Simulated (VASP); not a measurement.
A run of VASP 6.6.1:

The input INCAR:

```
  ALGO = Normal
  EDIFF = 1E-6
  ENCUT = 500
  GGA = PE
  GGA_COMPAT = False
  ISIF = 2
  ISMEAR = 1
  LASPH = True
  LCHARG = True
  LELF = True
  LMAXMIX = 6
  LREAL = False
  LVHAR = True
  LWAVE = False
  NBANDS = 18
  NELM = 200
  PREC = Accurate
  SIGMA = 0.0111
```

KPOINTS

```
k-points
0
Gamma
  5 5 5
```

POSCAR

```
LaZr
1.0
    3.4308512783      0.0000000000      0.0000000000
    0.0000000000      3.4308512783      0.0000000000
    0.0000000000      0.0000000000      4.8519197557
La Zr
1 1
Direct
    0.5000000000      0.5000000000      0.5000000000
    0.0000000000      0.0000000000      0.0000000000
```

Potentials or basis: VASP PAW PBE potentials, release 64 (La, Zr_sv).

Launch:

```sh
$ cat potpaw_PBE.64/La/POTCAR potpaw_PBE.64/Zr_sv/POTCAR > POTCAR
$ mpirun -np 1 vasp_std > vasp.out
```

Hardware: 1 thread of Intel Xeon 8481C, on a shared host.

Question: Estimate the wall time of this run.

Answer: It took 22 s on 1 thread of Intel Xeon 8481C, with other jobs on the host, peak memory 0.19 GiB. Counts: scf iterations 15, k points 18.
